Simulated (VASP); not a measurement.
# SiO2 (Pbcn) in VASP: electric field gradients with r2SCAN

Aim: the electric field gradients of SiO2 with r2SCAN.

All numbers are computed with VASP 6.6.1; they aren't measurements. Logs are shortened: lines on timing, memory, paths and dates and some standing lists are left out, and cuts for length are marked.

### 1 The cell of the first run

The structure is orthorhombic, space group Pbcn (No. 60). The conventional cell has a = 8.688 Å, b = 10.438 Å, c = 4.841 Å, α = 90.00°, β = 90.00°, γ = 90.00°. Si (site symmetry 1) has 4 O at 1.60 to 1.62 Å within 2.1 Å. Si (site symmetry 2) has 4 O at 1.61 to 1.62 Å within 2.1 Å. O (site symmetry 1) has 2 Si at 1.62 Å within 2.2 Å. Within 2.1 Å of O (site symmetry 1) lie 2 Si at 1.60 to 1.61 Å. Within 2.2 Å of O (site symmetry 1) lie 2 Si at 1.62 Å.

### 2 Electric field gradients, r2SCAN

The input, POSCAR:

```
SiO2
1.0
    8.6877554200      0.0000000000      0.0000000000
    0.0000000000     10.4382124300      0.0000000000
    0.0000000000      0.0000000000      4.8414218700
Si O
12 24
Direct
    0.2867315200      0.9158734900      0.0605652200
    0.7867315200      0.5841265100      0.9394347800
    0.7867315200      0.4158734900      0.4394347800
    0.0000000000      0.7831054600      0.2500000000
    0.2132684800      0.5841265100      0.5605652200
    0.2132684800      0.4158734900      0.0605652200
    0.7132684800      0.0841265100      0.9394347800
    0.5000000000      0.7168945400      0.7500000000
    0.0000000000      0.2168945400      0.7500000000
    0.2867315200      0.0841265100      0.5605652200
    0.7132684800      0.9158734900      0.4394347800
    0.5000000000      0.2831054600      0.2500000000
    0.8912290600      0.8700965900      0.4476244800
    0.8912290600      0.1299034100      0.9476244800
    0.3946117000      0.8011065400      0.9556199700
    0.6087709400      0.6299034100      0.9476244800
    0.1792297700      0.4575233200      0.3767807200
    0.3912290600      0.3700965900      0.0523755200
    0.1087709400      0.1299034100      0.5523755200
    0.3946117000      0.1988934600      0.4556199700
    0.6053883000      0.1988934600      0.0443800300
    0.6053883000      0.8011065400      0.5443800300
    0.3912290600      0.6299034100      0.5523755200
    0.8946117000      0.6988934600      0.0443800300
    0.3207702300      0.0424766800      0.8767807200
    0.8946117000      0.3011065400      0.5443800300
    0.1053883000      0.3011065400      0.9556199700
    0.1792297700      0.5424766800      0.8767807200
    0.8207702300      0.5424766800      0.6232192800
    0.6087709400      0.3700965900      0.4476244800
    0.1053883000      0.6988934600      0.4556199700
    0.6792297700      0.0424766800      0.6232192800
    0.6792297700      0.9575233200      0.1232192800
    0.3207702300      0.9575233200      0.3767807200
    0.8207702300      0.4575233200      0.1232192800
    0.1087709400      0.8700965900      0.0523755200
```

The input, INCAR.step1:

```
SYSTEM = SiO2
PREC = Accurate
ENCUT = 520
ISMEAR = -1
SIGMA = 0.02
LREAL = Auto
LASPH = .True.
NELM = 80
NBANDS = 120
GGA = PE
ALGO = Normal
EDIFF = 1E-4
LWAVE = .True.
LCHARG = .False.
LUSENCCL = .False.
```

The input, INCAR.step2:

```
SYSTEM = SiO2
PREC = Accurate
ENCUT = 520
EDIFF = 1E-8
ISMEAR = -1
SIGMA = 0.02
LREAL = Auto
LASPH = .True.
NELM = 80
ALGO = Normal
ISIF = 2
LWAVE = .False.
LCHARG = .False.
METAGGA = R2SCAN
LMIXTAU = .True.
LEFG = .True.
NBANDS = 120
ISTART = 1
LUSENCCL = .False.
```

The input, KPOINTS:

```
Automatic mesh
0
Gamma
  3 3 5
  0 0 0
```

Potentials or basis: VASP PAW PBE potentials, release 64 (Si, O).

On the command line:

```bash
cat potpaw_PBE.64/Si/POTCAR potpaw_PBE.64/O/POTCAR > POTCAR
cp INCAR.step1 INCAR
mpirun -np 1 vasp_std > vasp.out
cp INCAR.step2 INCAR
mpirun -np 1 vasp_std > vasp.out
```

OUTCAR:

```text
SYSTEM = SiO2
   PREC = Accurate
   ENCUT = 520
   EDIFF = 1E-8
   ISMEAR = -1
   LREAL = Auto
   LASPH = .True.
   NELM = 80
   ISIF = 2
   METAGGA = R2SCAN
   ISTART = 1

 ion  position               nearest neighbor table
   1  0.287  0.916  0.061-  15 1.60  34 1.62  36 1.62  25 1.62  10 2.99  10 2.99   4 2.99
   2  0.787  0.584  0.939-  24 1.60  29 1.62  16 1.62  35 1.62   3 2.99   3 2.99   8 2.99
   3  0.787  0.416  0.439-  26 1.60  35 1.62  30 1.62  29 1.62   2 2.99   2 2.99  12 2.99
   4  0.000  0.783  0.250-  24 1.61  31 1.61  13 1.62  36 1.62   1 2.99  11 2.99
   5  0.213  0.584  0.561-  31 1.60  28 1.62  23 1.62  17 1.62   6 2.99   6 2.99   8 2.99
   6  0.213  0.416  0.061-  27 1.60  17 1.62  18 1.62  28 1.62   5 2.99   5 2.99  12 2.99
   7  0.713  0.084  0.939-  21 1.60  32 1.62  14 1.62  33 1.62  11 2.99  11 2.99   9 2.99
   8  0.500  0.717  0.750-  15 1.61  22 1.61  16 1.62  23 1.62   5 2.99   2 2.99
   9  0.000  0.217  0.750-  26 1.61  27 1.61  14 1.62  19 1.62   7 2.99  10 2.99
  10  0.287  0.084  0.561-  20 1.60  25 1.62  19 1.62  34 1.62   1 2.99   1 2.99   9 2.99
  11  0.713  0.916  0.439-  22 1.60  33 1.62  13 1.62  32 1.62   7 2.99   7 2.99   4 2.99
  12  0.500  0.283  0.250-  20 1.61  21 1.61  18 1.62  30 1.62   6 2.99   3 2.99
  13  0.891  0.870  0.448-  11 1.62   4 1.62
  14  0.891  0.130  0.948-   7 1.62   9 1.62
  15  0.395  0.801  0.956-   1 1.60   8 1.61
  16  0.609  0.630  0.948-   2 1.62   8 1.62
  17  0.179  0.458  0.377-   6 1.62   5 1.62
[... 17 lines left out ...]
  35  0.821  0.458  0.123-   3 1.62   2 1.62
  36  0.109  0.870  0.052-   1 1.62   4 1.62

  LATTYP: Found a simple orthorhombic cell.
 ALAT       =     4.8414218700
 B/A-ratio  =     1.7944636211
 C/A-ratio  =     2.1560220758

  Lattice vectors:

 A1 = (   0.0000000000,   0.0000000000,   4.8414218700)
 A2 = (   8.6877554200,   0.0000000000,   0.0000000000)
 A3 = (   0.0000000000,  10.4382124300,   0.0000000000)

Analysis of symmetry for initial positions (statically):
=====================================================================
 Subroutine PRICEL returns:
 Original cell was already a primitive cell.

 Routine SETGRP: Setting up the symmetry group for a
 simple orthorhombic supercell.

 Subroutine GETGRP returns: Found  8 space group operations
 (whereof  2 operations were pure point group operations)
 out of a pool of  8 trial point group operations.

The static configuration has the point symmetry S_2 .
 The point group associated with its full space group is D_2h.

Analysis of symmetry for dynamics (positions and initial velocities):
=====================================================================
 Subroutine PRICEL returns:
 Original cell was already a primitive cell.

 Routine SETGRP: Setting up the symmetry group for a
 simple orthorhombic supercell.

 Subroutine GETGRP returns: Found  8 space group operations
 (whereof  2 operations were pure point group operations)
 out of a pool of  8 trial point group operations.

The dynamic configuration has the point symmetry S_2 .
 The point group associated with its full space group is D_2h.

 Subroutine INISYM returns: Found  8 space group operations
 (whereof  2 operations are pure point group operations),
 and found     1 'primitive' translations

----------------------------------------------------------------------------------------

                                     Primitive cell

  volume of cell :     439.0426

  direct lattice vectors                    reciprocal lattice vectors
     8.687755420  0.000000000  0.000000000     0.115104529  0.000000000  0.000000000
     0.000000000 10.438212430  0.000000000     0.000000000  0.095801844  0.000000000
     0.000000000  0.000000000  4.841421870     0.000000000  0.000000000  0.206550891

  length of vectors
     8.687755420 10.438212430  4.841421870     0.115104529  0.095801844  0.206550891

  position of ions in fractional coordinates (direct lattice)
     0.286731520  0.915873490  0.060565220
     0.786731520  0.584126510  0.939434780
     0.786731520  0.415873490  0.439434780
[... 138 lines left out ...]
   ISYM   =      2    0-nonsym 1-usesym 2-fastsym
   POTIM  = 0.5000    time-step for ionic-motion
   TEBEG  =    0.0;   TEEND  =   0.0 temperature during run
   PSTRESS=    0.0 pullay stress
   NELECT =     192.0000    total number of electrons
   NUPDOWN=      -1.0000    fix difference up-down
   EMIN   =  10.00;   EMAX   =-10.00  energy-range for DOS
   EFERMI =   0.00;   METHOD = LEGACY
   ISMEAR =    -1;   SIGMA  =   0.02  broadening in eV -4-tet -1-fermi 0-gaus
   EFERMI_NEDOS =   21; number of points for ismear=-14 and -15
   IALGO  =     38    algorithm
   IMIX   =      4    mixing-type and parameters
     AMIX     =   0.40;   BMIX     =  1.00
     AMIX_MAG =   1.60;   BMIX_MAG =  1.00
  volume/ion in A,a.u.               =      12.20        82.30
  Fermi-wavevector in a.u.,A,eV,Ry     =   1.242624  2.348219 21.008948  1.544114
  Thomas-Fermi vector in A             =   2.376970
   LORBIT       =      0    0 simple, 1 ext, 2 COOP (PROOUT), +10 PAW based schemes
   METAGGA = R2SCAN    functional components
   LHFCALC =     F    Hartree Fock is set to
   AEXX    =    0.0000 exact exchange contribution
   IVDW    =     0    specifies the selected vdW correction
   LEPSILON=     F    determine dielectric tensor
   LRPA    =     F    only Hartree local field effects (RPA)
 non-spin polarized calculation
  energy-cutoff  :      520.00
  volume of cell :      439.04
 maximum number of plane-waves:     11847
 NGX is ok and might be reduce to    70

 number of electron     191.9999956 magnetization

 Free energy of the ion-electron system (eV)
  ---------------------------------------------------
  ext. energy  EPLUGINS =         0.00000000
  ---------------------------------------------------
  free energy    TOTEN  =      -356.70437162 eV

  energy without entropy =     -356.70437162  energy(sigma->0) =     -356.70437162

 E-fermi :   1.5746     XC(G=0):  -9.9206

 val. band max:        1.0794556876   @ k =   0.0000   0.0000   0.0000
 cond. band min:       7.4984321866   @ k =   0.0000   0.0000   0.0000
 fundamental gap:      6.4189764990
 Fermi energy:         1.5745738571

 k-point     1 :       0.0000    0.0000    0.0000
  band No.  band energies     occupation
      1     -19.5317      2.00000
      2     -19.1215      2.00000
      3     -19.0828      2.00000
      4     -19.0108      2.00000
      5     -18.9526      2.00000
      6     -18.4795      2.00000
[... 1321 lines left out ...]
    107      11.1745      0.00000
    108      11.2261      0.00000
 [bands above 108 left out]

------------------------ aborting loop because EDIFF is reached ----------------------------------------

  FORCE on cell =-STRESS in cart. coord.  units (eV):
  Direction    XX          YY          ZZ          XY          YZ          ZX
  --------------------------------------------------------------------------------------
  -------------------------------------------------------------------------------------
  Total        0.9127969      0.8335168      0.9033133      0.0000000      0.0000000      0.0000000
  in kB        3.3310267      3.0417136      3.2964185      0.0000000      0.0000000      0.0000000
  external PRESSURE =       3.2230529 kB  Pullay stress =       0.0000000 kB

 VOLUME and BASIS-vectors are now :
 -----------------------------------------------------------------------------
  energy-cutoff  :      520.00
  volume of cell :      439.04
      direct lattice vectors                 reciprocal lattice vectors
     8.687755420  0.000000000  0.000000000     0.115104529  0.000000000  0.000000000
     0.000000000 10.438212430  0.000000000     0.000000000  0.095801844  0.000000000
     0.000000000  0.000000000  4.841421870     0.000000000  0.000000000  0.206550891

 POSITION                                       TOTAL-FORCE (eV/Angst)
 -----------------------------------------------------------------------------------
      2.49105      9.56008      0.29322         0.000837     -0.013161      0.010945
      6.83493      6.09724      4.54820         0.000837      0.013161     -0.010945
      6.83493      4.34098      2.12749         0.000837     -0.013161     -0.010945
      0.00000      8.17422      1.21036         0.000000     -0.003207     -0.000000
      1.85282      6.09724      2.71393        -0.000837      0.013161      0.010945
      1.85282      4.34098      0.29322        -0.000837     -0.013161      0.010945
[... 28 lines left out ...]
      7.13065      4.77573      0.59656        -0.002975     -0.016719     -0.013655
      0.94498      9.08225      0.25357        -0.001715      0.016691     -0.000129
 -----------------------------------------------------------------------------------
    total drift:                                0.000000      0.000000     -0.000000

  FREE ENERGIE OF THE ION-ELECTRON SYSTEM (eV)
  ---------------------------------------------------
  free  energy   TOTEN  =      -356.7043716218 eV

  energy  without entropy=     -356.7043716218  energy(sigma->0) =     -356.70437162

 Electric field gradients (V/A^2)
---------------------------------------------------------------------
 ion       V_xx      V_yy      V_zz      V_xy      V_xz      V_yz
---------------------------------------------------------------------
   1       1.668    -1.370    -0.299    -5.254    14.291    -7.645
   2       1.668    -1.370    -0.299     5.254   -14.291    -7.645
   3       1.668    -1.370    -0.299    -5.254   -14.291     7.645
   4      -6.620     5.296     1.324     0.000     5.294    -0.000
   5       1.668    -1.370    -0.299    -5.254   -14.291     7.645
   6       1.668    -1.370    -0.299     5.254   -14.291    -7.645
[... 28 lines left out ...]
  35     -46.266    10.245    36.021   -17.676    -1.948   -55.814
  36      45.737   -21.391   -24.347    46.344   -31.827   -32.379
---------------------------------------------------------------------

 Electric field gradients after diagonalization (V/A^2)
 (convention: |V_zz| > |V_xx| > |V_yy|)
----------------------------------------------------------------------
 ion       V_xx      V_yy      V_zz     asymmetry (V_yy - V_xx)/ V_zz
----------------------------------------------------------------------
   1     -14.047    -5.004    19.051       0.475
   2     -14.047    -5.004    19.051       0.475
   3     -14.047    -5.004    19.051       0.475
   4       5.296     3.970    -9.267       0.143
   5     -14.047    -5.004    19.051       0.475
   6     -14.047    -5.004    19.051       0.475
[... 28 lines left out ...]
  35     -56.880   -24.252    81.132       0.402
  36     -56.729   -29.658    86.387       0.313
----------------------------------------------------------------------

           NMR quadrupolar parameters

 Cq : quadrupolar parameter    Cq=e*Q*V_zz/h
 eta: asymmetry parameters     (V_yy - V_xx)/ V_zz
 Q  : nuclear electric quadrupole moment in mb (millibarn)
----------------------------------------------------------------------
 ion       Cq(MHz)       eta       Q (mb)
----------------------------------------------------------------------
   1       0.046       0.475       1.000
   2       0.046       0.475       1.000
   3       0.046       0.475       1.000
   4      -0.022       0.143       1.000
   5       0.046       0.475       1.000
   6       0.046       0.475       1.000
[... 28 lines left out ...]
  35       0.196       0.402       1.000
  36       0.209       0.313       1.000
----------------------------------------------------------------------
```

It took 10 min on 1 × NVIDIA H100 80GB with 1 thread of Intel Xeon Platinum 8481C at 2.70GHz (Sapphire Rapids), shared host; peak memory 1.6 GiB.

What came out:

```
Free energy                             : -356.7044 eV
Pressure                                : 0.3 GPa
Largest force                           : 0.022 eV/Å
Band gap on the k mesh                  : 6.42 eV
Largest electric field gradient by atom : Si +19.1, -9.3 (each value once); O +86.4, +94.6, +81.1 (each value once) V/Å²
```

Forces on the atoms (eV/Å):
```
Si   0.001 -0.013  0.011
Si   0.001  0.013 -0.011
Si   0.001 -0.013 -0.011
Si   0.000 -0.003  0.000
Si  -0.001  0.013  0.011
Si  -0.001 -0.013  0.011
Si  -0.001  0.013 -0.011
Si   0.000  0.003  0.000
Si   0.000  0.003  0.000
Si   0.001  0.013  0.011
Si  -0.001 -0.013 -0.011
Si   0.000 -0.003  0.000
O    0.002  0.017  0.000
O    0.002 -0.017  0.000
O    0.000 -0.004  0.004
O   -0.002 -0.017  0.000
O    0.003 -0.017  0.014
O    0.002  0.017  0.000
O   -0.002 -0.017  0.000
O    0.000  0.004  0.004
O    0.000  0.004 -0.004
O    0.000 -0.004 -0.004
O    0.002 -0.017  0.000
O    0.000  0.004 -0.004
O   -0.003  0.017  0.014
O    0.000 -0.004 -0.004
O    0.000 -0.004  0.004
O    0.003  0.017  0.014
O   -0.003  0.017 -0.014
O   -0.002  0.017  0.000
O    0.000  0.004  0.004
O    0.003  0.017 -0.014
O    0.003 -0.017 -0.014
O   -0.003 -0.017  0.014
O   -0.003 -0.017 -0.014
O   -0.002  0.017  0.000
```

Levels at points of the mesh, in eV from the valence-band top:
| k point | band 94 | band 95 | band 96 | band 97 | band 98 | band 99 |
| --- | --- | --- | --- | --- | --- | --- |
| (0.00, 0.00, 0.00) | -0.41 | -0.29 | 0.00 | 6.42 | 8.45 | 8.55 |

Electric field gradients, principal values (V/Å²):
```tsv
atom	least	middle	greatest (by size)
1 Si	-5.004	-14.047	19.051
2 Si	-5.004	-14.047	19.051
3 Si	-5.004	-14.047	19.051
4 Si	3.970	5.296	-9.267
5 Si	-5.004	-14.047	19.051
6 Si	-5.004	-14.047	19.051
7 Si	-5.004	-14.047	19.051
8 Si	3.970	5.296	-9.267
9 Si	3.970	5.296	-9.267
10 Si	-5.004	-14.047	19.051
11 Si	-5.004	-14.047	19.051
12 Si	3.970	5.296	-9.267
13 O	-29.658	-56.729	86.387
14 O	-29.658	-56.729	86.387
15 O	-43.015	-51.624	94.639
16 O	-29.658	-56.729	86.387
17 O	-24.252	-56.880	81.132
18 O	-29.658	-56.729	86.387
19 O	-29.658	-56.729	86.387
20 O	-43.015	-51.624	94.639
21 O	-43.015	-51.624	94.639
22 O	-43.015	-51.624	94.639
23 O	-29.658	-56.729	86.387
24 O	-43.015	-51.624	94.639
25 O	-24.252	-56.880	81.132
26 O	-43.015	-51.624	94.639
27 O	-43.015	-51.624	94.639
28 O	-24.252	-56.880	81.132
29 O	-24.252	-56.880	81.132
30 O	-29.658	-56.729	86.387
31 O	-43.015	-51.624	94.639
32 O	-24.252	-56.880	81.132
33 O	-24.252	-56.880	81.132
34 O	-24.252	-56.880	81.132
35 O	-24.252	-56.880	81.132
36 O	-29.658	-56.729	86.387
```

Caveat: without QUAD_EFG the Cq values of the log hold for a quadrupole moment of 1 mb, not for the nuclei; the PAW data sets were made with another functional, which shifts forces and pressure a little. A k mesh can miss the band edges.
